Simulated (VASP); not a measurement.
Fe: single point with LDA

Crystal: Fe.

```
Fe
1.0
     0.00000    2.37721    2.37721
     2.37721    0.00000    2.37721
     2.37721    2.37721    0.00000
Fe
2
Cartesian
  0.5943 0.5943 0.5943
  4.1601 4.1601 4.1601
```

This isn't the form of Fe at room conditions, which is bcc.

| Property | Result |
| --- | --- |
| Program | VASP 6.6.1 |
| Task | single point |
| Functional | LDA |
| Potentials or basis | VASP PAW LDA potentials, release 64 (Fe_sv) |
| Cutoff | 690 eV |
| k mesh | 11 × 11 × 11 |
| Occupations | fermi-dirac, width 0.05 eV |
| Spin | collinear spin, antiferromagnetic start |
| Starting moments | [2.5, -2.5] μB |

```
Pressure                                              : -0.8 GPa
Band gap on the k mesh                                : zero (filled and empty bands overlap)
Net moment                                            : 0.00 μB per cell
Valence electrons inside the program's atomic spheres : Fe 13.98
```

Levels at points of the mesh, in eV from the Fermi level:
Spin up:
```csv
k point,band 14,band 15,band 16,band 17,band 18,band 19
"(0.00, 0.00, 0.00)",-2.65,-0.44,-0.44,-0.44,1.40,1.40
```
Spin down:
```csv
k point,band 13,band 14,band 15,band 16,band 17,band 18,band 19,band 20
"(0.00, 0.00, 0.00)",-2.65,-2.65,-0.44,-0.44,-0.44,1.40,1.40,15.03
```

Run time: 3.3 min on 1 thread of Intel(R) Xeon(R) Platinum 8259CL CPU @ 2.50GHz (Skylake/Cascade Lake), with other jobs on the host, peak memory 0.21 GiB.

Caveat: the moments typed at the start vanished in this run.
